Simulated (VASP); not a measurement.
# Ru (Im-3m) in VASP: single point with LDA

Aim: the single point of Ru with LDA.

All numbers are computed with VASP 6.6.1; they aren't measurements. Logs are shortened: lines on timing, memory, paths and dates and some standing lists are left out, and cuts for length are marked.

### Step 1. The cell of the first run

It takes space group Im-3m (No. 229, cubic). The conventional cell has a = 3.007 Å, b = 3.007 Å, c = 3.007 Å, α = 90.00°, β = 90.00°, γ = 90.00°. Ru (site symmetry m-3m) has 14 Ru at 2.60 to 3.01 Å within 3.4 Å.

This isn't the form of Ru at room conditions, which is hcp.

### Step 2. Single point, LDA

File INCAR:

```
  PREC = Accurate
  ENCUT = 500
  EDIFF = 1E-6
  ISMEAR = 0
  SIGMA = 0.1
  LREAL = False
  LASPH = True
  NELM = 120
  ALGO = Normal
  ISIF = 2
  LWAVE = False
  LCHARG = False
  GGA = CA
  NBANDS = 13
  GGA_COMPAT = False
```

File KPOINTS:

```
Automatic mesh
0
Gamma
  8 8 8
```

File POSCAR:

```
Ru
1.0
   -1.5036945962      1.5036945962      1.5036945962
    1.5036945962     -1.5036945962      1.5036945962
    1.5036945962      1.5036945962     -1.5036945962
Ru
1
Direct
    0.0000000000      0.0000000000      0.0000000000
```

Potentials or basis: VASP PAW LDA potentials, release 64 (Ru_pv).

The run is started by

```
$ cat potpaw_LDA.64/Ru_pv/POTCAR > POTCAR
$ mpirun -np 1 vasp_std > vasp.out
```

OUTCAR:

```text
PREC = Accurate
   ENCUT = 500
   EDIFF = 1E-6
   ISMEAR = 0
   LREAL = False
   LASPH = True
   NELM = 120
   ISIF = 2
   GGA = CA

 ion  position               nearest neighbor table
   1  0.000  0.000  0.000-

  LATTYP: Found a body centered cubic cell.
 ALAT       =     3.0073891924

  Lattice vectors:

 A1 = (  -1.5036945962,   1.5036945962,   1.5036945962)
 A2 = (   1.5036945962,  -1.5036945962,   1.5036945962)
 A3 = (   1.5036945962,   1.5036945962,  -1.5036945962)

Analysis of symmetry for initial positions (statically):
=====================================================================
 Subroutine PRICEL returns:
 Original cell was already a primitive cell.

 Routine SETGRP: Setting up the symmetry group for a
 body centered cubic supercell.

 Subroutine GETGRP returns: Found 48 space group operations
 (whereof 48 operations were pure point group operations)
 out of a pool of 48 trial point group operations.

The static configuration has the point symmetry O_h .

Analysis of symmetry for dynamics (positions and initial velocities):
=====================================================================
 Subroutine PRICEL returns:
 Original cell was already a primitive cell.

 Routine SETGRP: Setting up the symmetry group for a
 body centered cubic supercell.

 Subroutine GETGRP returns: Found 48 space group operations
 (whereof 48 operations were pure point group operations)
 out of a pool of 48 trial point group operations.

The dynamic configuration has the point symmetry O_h .

 Subroutine INISYM returns: Found 48 space group operations
 (whereof 48 operations are pure point group operations),
 and found     1 'primitive' translations

----------------------------------------------------------------------------------------

                                     Primitive cell

  volume of cell :      13.6000

  direct lattice vectors                    reciprocal lattice vectors
    -1.503694596  1.503694596  1.503694596     0.000000000  0.332514329  0.332514329
     1.503694596 -1.503694596  1.503694596     0.332514329  0.000000000  0.332514329
     1.503694596  1.503694596 -1.503694596     0.332514329  0.332514329  0.000000000

  length of vectors
     2.604475440  2.604475440  2.604475440     0.470246274  0.470246274  0.470246274

  position of ions in fractional coordinates (direct lattice)
     0.000000000  0.000000000  0.000000000

  ion indices of the primitive-cell ions
   primitive index   ion index
                 1           1

----------------------------------------------------------------------------------------

 KPOINTS: Automatic mesh

Automatic generation of k-mesh.
 Grid dimensions read from file:
 generate k-points for:    8    8    8

 Generating k-lattice:

  Cartesian coordinates                     Fractional coordinates (reciprocal lattice)
     0.000000000  0.041564291  0.041564291     0.125000000  0.000000000  0.000000000
     0.041564291  0.000000000  0.041564291     0.000000000  0.125000000  0.000000000
     0.041564291  0.041564291  0.000000000     0.000000000  0.000000000  0.125000000

  Length of vectors
     0.058780784  0.058780784  0.058780784

  Shift w.r.t. Gamma in fractional coordinates (k-lattice)
     0.000000000  0.000000000  0.000000000

 Subroutine IBZKPT returns following result:
 ===========================================

 Found     29 irreducible k-points:

 Following reciprocal coordinates:
            Coordinates               Weight
  0.000000  0.000000  0.000000      1.000000
  0.125000  0.000000  0.000000     12.000000
  0.250000  0.000000  0.000000     12.000000
  0.375000  0.000000  0.000000     12.000000
  0.500000  0.000000  0.000000      6.000000
  0.125000  0.125000  0.000000     24.000000
[... 16 lines left out ...]
 -0.250000  0.250000  0.250000      6.000000
 -0.375000  0.375000  0.250000     24.000000
 [... further k-points ...]
   k-points           NKPTS =     29   k-points in BZ     NKDIM =     29   number of bands    NBANDS=     13
   number of dos      NEDOS =    301   number of ions     NIONS =      1
   total plane-waves  NPLWV =   8000
   dimension x,y,z NGX =    20 NGY =   20 NGZ =   20
   dimension x,y,z NGXF=    40 NGYF=   40 NGZF=   40
   ions per type =               1
   NGX,Y,Z   is equivalent  to a cutoff of  12.77, 12.77, 12.77 a.u.
   NGXF,Y,Z  is equivalent  to a cutoff of  25.53, 25.53, 25.53 a.u.
 SYSTEM =  unknown system
   PREC   = accura    normal or accurate (medium, high low for compatibility)
   ISTART =      0    job   : 0-new  1-cont  2-samecut
   ICHARG =      2    charge: 1-file 2-atom 10-const
   ISPIN  =      1    spin polarized calculation?
   LNONCOLLINEAR =      F non collinear calculations
   LSORBIT =      F    spin-orbit coupling
   LASPH  =      T    aspherical Exc in radial PAW
   ENCUT  =  500.0 eV  36.75 Ry    6.06 a.u.   4.75  4.75  4.75*2*pi/ulx,y,z
   NELM   =    120;   NELMIN=  2; NELMDL= -5     # of ELM steps
   EDIFF  = 0.1E-05   stopping-criterion for ELM
   LREAL  =      F    real-space projection
   EDIFFG = 0.1E-04   stopping-criterion for IOM
   NSW    =      0    number of steps for IOM
   IBRION =     -1    ionic relax: 0-MD 1-quasi-New 2-CG
   NFREE  =      0    steps in history (QN), initial steepest desc. (CG)
   ISIF   =      2    stress and relaxation
   ISYM   =      2    0-nonsym 1-usesym 2-fastsym
   POTIM  = 0.5000    time-step for ionic-motion
   TEBEG  =    0.0;   TEEND  =   0.0 temperature during run
   PSTRESS=    0.0 pullay stress
   NELECT =      14.0000    total number of electrons
   NUPDOWN=      -1.0000    fix difference up-down
   EMIN   =  10.00;   EMAX   =-10.00  energy-range for DOS
   EFERMI =   0.00;   METHOD = LEGACY
   ISMEAR =     0;   SIGMA  =   0.10  broadening in eV -4-tet -1-fermi 0-gaus
   EFERMI_NEDOS =   21; number of points for ismear=-14 and -15
   IALGO  =     38    algorithm
   IMIX   =      4    mixing-type and parameters
     AMIX     =   0.40;   BMIX     =  1.00
     AMIX_MAG =   1.60;   BMIX_MAG =  1.00
  volume/ion in A,a.u.               =      13.60        91.78
  Fermi-wavevector in a.u.,A,eV,Ry     =   1.652994  3.123705 37.176399  2.732388
  Thomas-Fermi vector in A             =   2.741508
   LORBIT       =      0    0 simple, 1 ext, 2 COOP (PROOUT), +10 PAW based schemes
   GGA     = CA    functional components
   LHFCALC =     F    Hartree Fock is set to
   AEXX    =    0.0000 exact exchange contribution
   IVDW    =     0    specifies the selected vdW correction
   LEPSILON=     F    determine dielectric tensor
   LRPA    =     F    only Hartree local field effects (RPA)
 non-spin polarized calculation
 Gauss-broadening in eV      SIGMA  =   0.10
  energy-cutoff  :      500.00
  volume of cell :       13.60
 maximum number of plane-waves:       370
   NGX =  9   NGY =  9   NGZ =  9

 number of electron      13.9999994 magnetization

 Free energy of the ion-electron system (eV)
  ---------------------------------------------------
  ext. energy  EPLUGINS =         0.00000000
  ---------------------------------------------------
  free energy    TOTEN  =       -10.04825149 eV

  energy without entropy =      -10.03948898  energy(sigma->0) =      -10.04387023

 E-fermi :  12.8724     XC(G=0): -14.3628

 val. band max:       12.8670583817   @ k =   0.2500   0.0000   0.0000
 cond. band min:      12.9660662350   @ k =   0.1250   0.1250   0.0000
 fundamental gap:      0.0990078533
 Fermi energy:        12.8724066359

 k-point     1 :       0.0000    0.0000    0.0000
  band No.  band energies     occupation
      1     -29.5429      2.00000
      2     -29.5429      2.00000
      3     -29.5429      2.00000
      4       4.6392      2.00000
      5       9.8897      2.00000
      6       9.8897      2.00000
      7       9.8897      2.00000
      8      12.7236      1.96461
      9      12.7236      1.96461
     10      22.8768      0.00000
     11      29.9504      0.00000
     12      29.9504      0.00000
     13      29.9504      0.00000

 k-point     2 :       0.1250    0.0000    0.0000
  band No.  band energies     occupation
      1     -29.7111      2.00000
      2     -29.5966      2.00000
      3     -29.5436      2.00000
      4       5.3148      2.00000
      5       9.5775      2.00000
      6       9.8545      2.00000
      7      10.4964      2.00000
      8      12.3750      2.00000
      9      12.7475      1.92273
     10      22.8769      0.00000
     11      30.2339      0.00000
     12      30.5902      0.00000
     13      31.0377      0.00000

 k-point     3 :       0.2500    0.0000    0.0000
  band No.  band energies     occupation
      1     -30.1054      2.00000
      2     -29.7245      2.00000
      3     -29.5452      2.00000
      4       6.6074      2.00000
      5       8.8960      2.00000
      6      10.0321      2.00000
      7      12.1576      2.00000
      8      12.2418      2.00000
      9      12.8671      1.06029
     10      22.8768      0.00000
     11      29.3827      0.00000
     12      29.5324      0.00000
     13      33.9142      0.00000
[... 305 lines left out ...]
 k-point    23 :      -0.2500    0.2500    0.2500
  band No.  band energies     occupation
      1     -30.1238      2.00000
      2     -29.9203      2.00000
      3     -29.9203      2.00000
      4       8.0947      2.00000
      5       8.9674      2.00000
      6      10.7148      2.00000
      7      10.7148      2.00000
      8      12.0030      2.00000
      9      14.7044      0.00000
     10      22.8768      0.00000
     11      29.5702      0.00000
     12      31.5745      0.00000
     13      31.7870      0.00000

 k-point    24 :      -0.3750    0.3750    0.2500
  band No.  band energies     occupation
      1     -30.3588      2.00000
      2     -30.0554      2.00000
      3     -29.9506      2.00000
      4       7.7596      2.00000
      5       8.3229      2.00000
      6      10.7114      2.00000
      7      11.5410      2.00000
      8      13.8321      0.00000
      9      16.8437      0.00000
     10      22.8766      0.00000
     11      26.5369      0.00000
     12      28.8533      0.00000
     13      30.5055      0.00000

 [... further k-points ...]

------------------------ aborting loop because EDIFF is reached ----------------------------------------

  FORCE on cell =-STRESS in cart. coord.  units (eV):
  Direction    XX          YY          ZZ          XY          YZ          ZX
  --------------------------------------------------------------------------------------
  -------------------------------------------------------------------------------------
  Total       -0.1758704     -0.1758704     -0.1758704      0.0000000      0.0000000      0.0000000
  in kB      -20.7187947    -20.7187947    -20.7187947      0.0000000      0.0000000      0.0000000
  external PRESSURE =     -20.7187947 kB  Pullay stress =       0.0000000 kB

 VOLUME and BASIS-vectors are now :
 -----------------------------------------------------------------------------
  energy-cutoff  :      500.00
  volume of cell :       13.60
      direct lattice vectors                 reciprocal lattice vectors
    -1.503694596  1.503694596  1.503694596     0.000000000  0.332514329  0.332514329
     1.503694596 -1.503694596  1.503694596     0.332514329  0.000000000  0.332514329
     1.503694596  1.503694596 -1.503694596     0.332514329  0.332514329  0.000000000

 POSITION                                       TOTAL-FORCE (eV/Angst)
 -----------------------------------------------------------------------------------
      0.00000      0.00000      0.00000        -0.000000      0.000000     -0.000000
 -----------------------------------------------------------------------------------
    total drift:                                0.000000     -0.000000      0.000000

  FREE ENERGIE OF THE ION-ELECTRON SYSTEM (eV)
  ---------------------------------------------------
  free  energy   TOTEN  =       -10.0482514855 eV

  energy  without entropy=      -10.0394889805  energy(sigma->0) =      -10.04387023
```

It took 4.8 s on 1 thread of Intel Xeon 8481C, shared host; peak memory 0.12 GiB.

Results:

* Free energy: -10.0483 eV
* Pressure: -2.1 GPa
* Band gap on the k mesh: zero (bands 7 and 8 overlap by 3.29 eV)

Levels at points of the mesh, in eV from the Fermi level:
| k point | band 3 | band 4 | band 5 | band 6 | band 7 | band 8 | band 9 | band 10 | band 11 | band 12 |
| --- | --- | --- | --- | --- | --- | --- | --- | --- | --- | --- |
| (0.00, 0.00, 0.00) | -42.42 | -8.23 | -2.98 | -2.98 | -2.98 | -0.15 | -0.15 | 10.00 | 17.08 | 17.08 |
| (0.50, 0.00, 0.00) | -42.42 | -6.47 | -4.81 | -0.16 | 0.34 | 1.16 | 2.52 | 10.00 | 10.50 | 13.58 |
| (0.50, 0.50, 0.50) | -43.19 | -6.58 | -6.58 | 1.87 | 1.87 | 1.87 | 9.37 | 9.37 | 9.37 | 10.00 |

Caveat: the k points lie up to 0.37 Å⁻¹ apart, too coarse for converged energies and pressures of a metal.

The gap in the log of VASP goes by the Fermi energy; the results here count the filled bands.